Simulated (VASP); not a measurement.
# Be3ZnSe in VASP: a series of runs, part 2 of 3

VASP 6.6.1. The steps go on from the part before.

## (3) Relaxation of cell and atoms, PBE

This run uses another cell than the first one, of 14.59 Å³/atom.

Contents of INCAR:

```
ALGO = Normal ; EDIFF = 1E-7
EDIFFG = -0.08 ; ENCUT = 600
GGA = PE ; GGA_COMPAT = F
IBRION = 2 ; ISIF = 3
ISMEAR = 0 ; LASPH = T
LCHARG = F ; LREAL = F
LWAVE = F ; NELM = 120
NELMIN = 4 ; NSW = 36
PREC = Accurate ; SIGMA = 0.2
```

Contents of KPOINTS:

```
k-points
0
Gamma
  5 5 3
```

Contents of POSCAR:

```
Be3ZnSe
1.0
    3.4453079000      0.0000000000      0.0000000000
    0.0000000000      3.4453079000      0.0000000000
    0.0000000000      0.0000000000      6.1458289700
Be Zn Se
3 1 1
Direct
    0.0000000000      0.0000000000      0.8775053500
    0.0000000000      0.0000000000      0.1224946500
    0.0000000000      0.0000000000      0.5000000000
    0.5000000000      0.5000000000      0.0000000000
    0.5000000000      0.5000000000      0.5000000000
```

Potentials or basis: VASP PAW PBE potentials, release 64 (Be, Zn, Se).

Command:

```
$ cat potpaw_PBE.64/Be/POTCAR potpaw_PBE.64/Zn/POTCAR potpaw_PBE.64/Se/POTCAR > POTCAR
$ mpirun -np 1 vasp_std > vasp.out
```

OUTCAR:

```text
EDIFF = 1E-7
   EDIFFG = -0.08
   ENCUT = 600
   GGA = PE
   IBRION = 2
   ISIF = 3
   ISMEAR = 0
   LASPH = T
   LREAL = F
   NELM = 120
   NELMIN = 4
   NSW = 36
   PREC = Accurate

 ion  position               nearest neighbor table
   1  0.000  0.000  0.878-   2 1.51   3 2.32   4 2.55   4 2.55   4 2.55   4 2.55
   2  0.000  0.000  0.122-   1 1.51   3 2.32   4 2.55   4 2.55   4 2.55   4 2.55
   3  0.000  0.000  0.500-   1 2.32   2 2.32   5 2.44   5 2.44   5 2.44   5 2.44
   4  0.500  0.500  0.000-   1 2.55   2 2.55   1 2.55   2 2.55   1 2.55   2 2.55   1 2.55   2 2.55

   5  0.500  0.500  0.500-   3 2.44   3 2.44   3 2.44   3 2.44

  LATTYP: Found a simple tetragonal cell.
 ALAT       =     3.4453079000
 C/A-ratio  =     1.7838257562

  Lattice vectors:

 A1 = (   3.4453079000,   0.0000000000,   0.0000000000)
 A2 = (   0.0000000000,   3.4453079000,   0.0000000000)
 A3 = (   0.0000000000,   0.0000000000,   6.1458289700)

Analysis of symmetry for initial positions (statically):
=====================================================================
 Subroutine PRICEL returns:
 Original cell was already a primitive cell.

 Routine SETGRP: Setting up the symmetry group for a
 simple tetragonal supercell.

 Subroutine GETGRP returns: Found 16 space group operations
 (whereof 16 operations were pure point group operations)
 out of a pool of 16 trial point group operations.

The static configuration has the point symmetry D_4h.

Analysis of symmetry for dynamics (positions and initial velocities):
=====================================================================
 Subroutine PRICEL returns:
 Original cell was already a primitive cell.

 Routine SETGRP: Setting up the symmetry group for a
 simple tetragonal supercell.

 Subroutine GETGRP returns: Found 16 space group operations
 (whereof 16 operations were pure point group operations)
 out of a pool of 16 trial point group operations.

The dynamic configuration has the point symmetry D_4h.

 Subroutine INISYM returns: Found 16 space group operations
 (whereof 16 operations are pure point group operations),
 and found     1 'primitive' translations

[... 112 lines left out ...]
   GGA     = PE    functional components
   LHFCALC =     F    Hartree Fock is set to
   AEXX    =    0.0000 exact exchange contribution
   IVDW    =     0    specifies the selected vdW correction
   LEPSILON=     F    determine dielectric tensor
   LRPA    =     F    only Hartree local field effects (RPA)
 conjugate gradient relaxation of ions
 non-spin polarized calculation
 Gauss-broadening in eV      SIGMA  =   0.20
  energy-cutoff  :      600.00
  volume of cell :       72.95
 maximum number of plane-waves:      2460
 NGX is ok and might be reduce to    28

--------------------------------------- Ionic step        1  -------------------------------------------

 number of electron      23.9999995 magnetization

 Free energy of the ion-electron system (eV)
  ---------------------------------------------------
  ext. energy  EPLUGINS =         0.00000000
  ---------------------------------------------------
  free energy    TOTEN  =       -11.27114001 eV

  energy without entropy =      -11.21992687  energy(sigma->0) =      -11.24553344

------------------------ aborting loop because EDIFF is reached ----------------------------------------

  FORCE on cell =-STRESS in cart. coord.  units (eV):
  Direction    XX          YY          ZZ          XY          YZ          ZX
  --------------------------------------------------------------------------------------
  -------------------------------------------------------------------------------------
  Total       -2.9853273     -2.9853273     10.8283948      0.0000000      0.0000000      0.0000000
  in kB      -65.5640823    -65.5640823    237.8143822      0.0000000      0.0000000      0.0000000
  external PRESSURE =      35.5620725 kB  Pullay stress =       0.0000000 kB
[... 143 lines left out ...]
--------------------------------------- Ionic step        5  -------------------------------------------

 number of electron      23.9999980 magnetization

 E-fermi :   3.7838     XC(G=0):  -9.8886

 val. band max:        3.4653152789   @ k =   0.2000   0.0000   0.0000
 cond. band min:       3.7899085805   @ k =   0.2000   0.2000   0.3333
 fundamental gap:      0.3245933016
 Fermi energy:         3.7837909119

 k-point     1 :       0.0000    0.0000    0.0000
  band No.  band energies     occupation
      1     -10.6512      2.00000
      2      -4.3140      2.00000
      3      -3.5652      2.00000
      4      -3.3983      2.00000
      5      -3.3983      2.00000
      6      -3.3583      2.00000
[... 294 lines left out ...]
--------------------------------------- Ionic step        7  -------------------------------------------

 number of electron      24.0000014 magnetization

 Free energy of the ion-electron system (eV)
  ---------------------------------------------------
  ext. energy  EPLUGINS =         0.00000000
  ---------------------------------------------------
  free energy    TOTEN  =       -13.16800536 eV

  energy without entropy =      -13.14183508  energy(sigma->0) =      -13.15492022

 E-fermi :   4.4483     XC(G=0): -10.2191

 val. band max:        4.4032633954   @ k =   0.2000   0.2000   0.3333
 cond. band min:       4.5603924842   @ k =   0.4000   0.4000   0.3333
 fundamental gap:      0.1571290888
 Fermi energy:         4.4483279471

 k-point     1 :       0.0000    0.0000    0.0000
  band No.  band energies     occupation
      1     -10.5035      2.00000
      2      -4.0631      2.00000
      3      -3.1035      2.00000
      4      -2.8883      2.00000
      5      -2.8883      2.00000
      6      -2.8431      2.00000
[... 249 lines left out ...]
  FREE ENERGIE OF THE ION-ELECTRON SYSTEM (eV)
  ---------------------------------------------------
  free  energy   TOTEN  =       -13.1680053624 eV

  energy  without entropy=      -13.1418350828  energy(sigma->0) =      -13.15492022

 reached required accuracy - stopping structural energy minimisation
```

OSZICAR:

```text
N       E                     dE             d eps       ncg     rms          rms(c)
DAV:   1     0.997624339302E+02    0.99762E+02   -0.11853E+04   384   0.172E+03
DAV:   2    -0.524201424955E+01   -0.10500E+03   -0.10336E+03   424   0.286E+02
DAV:   3    -0.127745230661E+02   -0.75325E+01   -0.74192E+01   512   0.771E+01
[... 71 lines left out ...]
DAV:   6    -0.131680061755E+02   -0.92211E-05   -0.24856E-04   392   0.167E-01    0.158E-02
DAV:   7    -0.131680055514E+02    0.62408E-06   -0.78748E-06   608   0.362E-02    0.361E-03
DAV:   8    -0.131680054809E+02    0.70555E-07   -0.15795E-06   448   0.106E-02    0.163E-03
DAV:   9    -0.131680053257E+02    0.15517E-06   -0.28511E-07   392   0.823E-03    0.471E-04
DAV:  10    -0.131680053624E+02   -0.36691E-07   -0.24705E-08   192   0.360E-03
   7 F= -.13168005E+02 E0= -.13154920E+02  d E =-.956539E-01
```

It took 1.9 min on 1 thread of Intel Xeon 8481C, shared host; peak memory 0.21 GiB.

What came out:

- Free energy: -13.1680 eV
- Relaxed volume: 13.73 Å³/atom
- Relaxed cell: a = 3.288 Å, b = 3.288 Å, c = 6.352 Å, α = 90.00°, β = 90.00°, γ = 90.00°
- Space group after relaxing (to 0.1 Å): P4/mmm (No. 123)
- Energy gained by relaxing: 379.4 meV/atom
- Ionic steps: 7
- Pressure after relaxing: 0.1 GPa
- Largest force after relaxing: 0.046 eV/Å
- Band gap on the k mesh: zero (bands 12 and 13 overlap by 2.60 eV)

Forces on the atoms (eV/Å):
```
Be   0.000  0.000 -0.046
Be   0.000  0.000  0.046
Be   0.000  0.000  0.000
Zn   0.000  0.000  0.000
Se   0.000  0.000  0.000
```

Step by step:
```tsv
step	energy change (eV)	largest force (eV/Å)	pressure (GPa)	volume (Å³)
1	0.0000	8.8435	3.56	72.95
2	-1.4722	1.2667	-5.17	76.00
3	-1.8008	0.0582	-4.61	74.65
4	-1.8013	0.0014	-4.57	74.62
5	-1.8012	0.0567	-4.51	74.59
6	-1.8847	0.0479	-1.68	70.61
7	-1.8969	0.0456	0.07	68.65
```

Final structure:
```xyz
5
Lattice="3.2875 0.0000 0.0000 0.0000 3.2875 0.0000 0.0000 0.0000 6.3516" Properties=species:S:1:pos:R:3 pbc="T T T"
Be    0.0000    0.0000    5.3197
Be    0.0000    3.2875    1.0319
Be    0.0000    0.0000    3.1758
Zn    1.6438    1.6438    0.0000
Se    1.6438    1.6438    3.1758
```

Levels at points of the mesh, in eV from the Fermi level:
```
           k point  band 8  band 9  band 10  band 11  band 12  band 13  band 14  band 15  band 16
(0.00, 0.00, 0.00)   -6.54   -2.44    -2.44    -0.26     1.68     2.67     2.67     3.51     4.12
```

Caveat: the k points lie up to 0.38 Å⁻¹ apart in the final cell, too coarse for converged energies and pressures of a metal; the relaxation stopped at a loose force limit of 0.08 eV/Å, so its end isn't a converged minimum.

## (4) Single point, PBE

This run uses another cell than the first one, of 22.17 Å³/atom.

Contents of INCAR:

```
ALGO = Normal
EDIFF = 1E-6
ENCUT = 600
GGA = PE
GGA_COMPAT = F
ISIF = 2
ISMEAR = 0
LASPH = T
LCHARG = F
LREAL = F
LWAVE = F
NBANDS = 20
NELM = 120
PREC = Accurate
SIGMA = 0.2
```

KPOINTS is that of step 3.

Contents of POSCAR:

```
Be3ZnSe
1.0
    2.5402815968     -2.6029443796      0.0000000000
    2.5402815968      2.6029443796      0.0000000000
    0.0000000000      0.0000000000      8.3814448958
Be Zn Se
3 1 1
Direct
    0.0000000000      0.0000000000      0.7416911447
    0.0000000000      0.0000000000      0.2583088553
    0.0000000000      0.0000000000      0.5000000000
    0.5000000000      0.5000000000      0.0000000000
    0.0000000000      0.0000000000      0.0000000000
```

Command:

```
$ cat potpaw_PBE.64/Be/POTCAR potpaw_PBE.64/Zn/POTCAR potpaw_PBE.64/Se/POTCAR > POTCAR
$ mpirun -np 1 vasp_std > vasp.out
```

Wall time 39 s (1 thread of Intel Xeon 8481C, shared host); peak memory 0.27 GiB.

Results (log left out):

```yaml
Free_energy: -10.7025 eV
Pressure: 0.3 GPa
Largest_force: 0.008 eV/Å
Band_gap_on_the_k_mesh: zero (bands 12 and 13 overlap by 1.35 eV)
```

Forces in eV/Å, atoms in the order of the input:
```
Be   0.000  0.000  0.008
Be   0.000  0.000 -0.008
Be   0.000  0.000  0.000
Zn   0.000  0.000  0.000
Se   0.000  0.000  0.000
```

Stress tensor (GPa, compression positive):
```
0.89 0.00 0.00
0.00 0.00 0.00
0.00 0.00 0.02
```

Levels at points of the mesh, in eV from the Fermi level:
```
           k point  band 10  band 11  band 12  band 13  band 14  band 15
(0.00, 0.00, 0.00)    -3.81    -2.19    -1.82     0.76     3.45     3.51
```

(Continued in part 3 of 3.)

The gap in the log of VASP goes by the Fermi energy; the results here count the filled bands.